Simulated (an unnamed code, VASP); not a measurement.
## Rb: VASP beside the unnamed code

POSCAR

```
Rb
1.0
   -2.8677202310      2.8677202310      2.8677202310
    2.8677202310     -2.8677202310      2.8677202310
    2.8677202310      2.8677202310     -2.8677202310
Rb
1
Direct
    0.0000000000      0.0000000000      0.0000000000
```

The input INCAR.step1:

```
ALGO = Normal
EDIFF = 1E-4
ENCUT = 520
GGA = PE
ISMEAR = 1
LASPH = T
LCHARG = F
LREAL = F
LWAVE = T
NBANDS = 10
NELM = 80
PREC = Accurate
SIGMA = 0.03
```

The input INCAR.step2:

```
ALGO = Normal
EDIFF = 1E-6
ENCUT = 520
ISIF = 2
ISMEAR = 1
ISTART = 1
LASPH = T
LCHARG = T
LELF = T
LMIXTAU = T
LREAL = F
LVHAR = T
LWAVE = F
METAGGA = R2SCAN
NBANDS = 10
NELM = 80
PREC = Accurate
SIGMA = 0.03
```

File KPOINTS:

```
k-points
0
Gamma
  8 8 8
```

Input for the unnamed code:

```yaml
crystal:
  lattice:
    - [-2.867720231, 2.867720231, 2.867720231]
    - [2.867720231, -2.867720231, 2.867720231]
    - [2.867720231, 2.867720231, -2.867720231]
  atoms:
    - { symbol: Rb, position: [0.0, 0.0, 0.0] }
hamiltonian:
  xc: r2scan
  pseudopotentials:
    kind: paw
    paw:
      Rb: "pseudopotentials/Rb.paw"
basis:
  ecutwfc: 500
  fft_grid_basis: typed
kpoints:
  mp_grid: { grid: [8, 8, 8], shift: [0, 0, 0] }
magnetization:
  spin_polarized: false
scf:
  occupations: { method: methfessel_paxton, width: 0.03 }
  lower_state_search: "off"
output:
  stress: true
  write_density: true
  write_potential: true
  elf: true
  volumetric_format: npy
```

Alike in both runs: task single point; functional r2SCAN; k mesh 8 × 8 × 8; occupations methfessel-paxton of order 1, width 0.03 eV; no spin polarisation.

|  | VASP | unnamed code |
| --- | --- | --- |
| version | VASP 6.6.1 | unnamed code |
| potentials or method | VASP PAW PBE potentials, release 64 (Rb_sv) | plane waves (500 eV) with PAW, scalar-relativistic |
| plane-wave cutoff (eV) | 520 | 500 |
| valence electrons in the cell | 9 | 9 |

|  | VASP | unnamed code | unnamed code less VASP |
| --- | --- | --- | --- |
| pressure (GPa) | 0.0 | 0.0 | -0.01 |

VASP's potentials were made for PBE, not for r2SCAN.

Cost of the runs:

- unnamed code: 3.2 s of wall time on 2 threads of an Arm Neoverse V1, started by `dft run input.yaml --threads 2 --pin off --max-ram 5120MiB --backend cpu --events-out ev --progress --plain --runs-dir out`.

Each run was timed once on a host shared with other jobs, which can slow it. A run may also have computed things that aren't shown. The unnamed code was a development build.
